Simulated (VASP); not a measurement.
A run of VASP 6.6.1 is set up as follows.

The input INCAR:

```
PREC = Accurate
ENCUT = 500
EDIFF = 1E-6
ISMEAR = 0
SIGMA = 0.1
LREAL = F
LASPH = T
NELM = 120
ALGO = Normal
ISIF = 2
LWAVE = F
LCHARG = F
GGA = PS
NBANDS = 16
GGA_COMPAT = F
```

KPOINTS

```
regular mesh
0
Gamma
  4 4 4
```

File POSCAR:

```
AlAs
1.0
    4.0045551038      0.0000000000      0.0000000000
    0.0000000000      5.6632961391      0.0000000000
    0.0000000000      0.0000000000      4.0224854768
Al As
2 2
Direct
    0.0000000000      0.0000000000      0.0000000000
    0.5000000000      0.5000000000      0.5000000000
    0.0000000000      0.2500000000      0.5000000000
    0.5000000000      0.7500000000      0.0000000000
```

Potentials or basis: VASP PAW PBE potentials, release 64 (Al, As).

Run with:

```bash
$ cat potpaw_PBE.64/Al/POTCAR potpaw_PBE.64/As/POTCAR > POTCAR
$ mpirun -np 1 vasp_std > vasp.out
```

(1) Predict the largest force.

(2) What does it give for the band gap on the k mesh?

(3) What does it give for the pressure?

Results:

(1) 0.035 eV/Å.

(2) 1.30 eV.

(3) 0.5 GPa.

Caveat: the PAW data sets were made with another functional, which shifts forces and pressure a little.

Run time: the PBEsol single point behind this (4 atoms in its input) needed 2.2 min (wall time) on one MPI rank of AMD EPYC 7R13 (Zen 3). The host was shared with other jobs, which can slow a run.
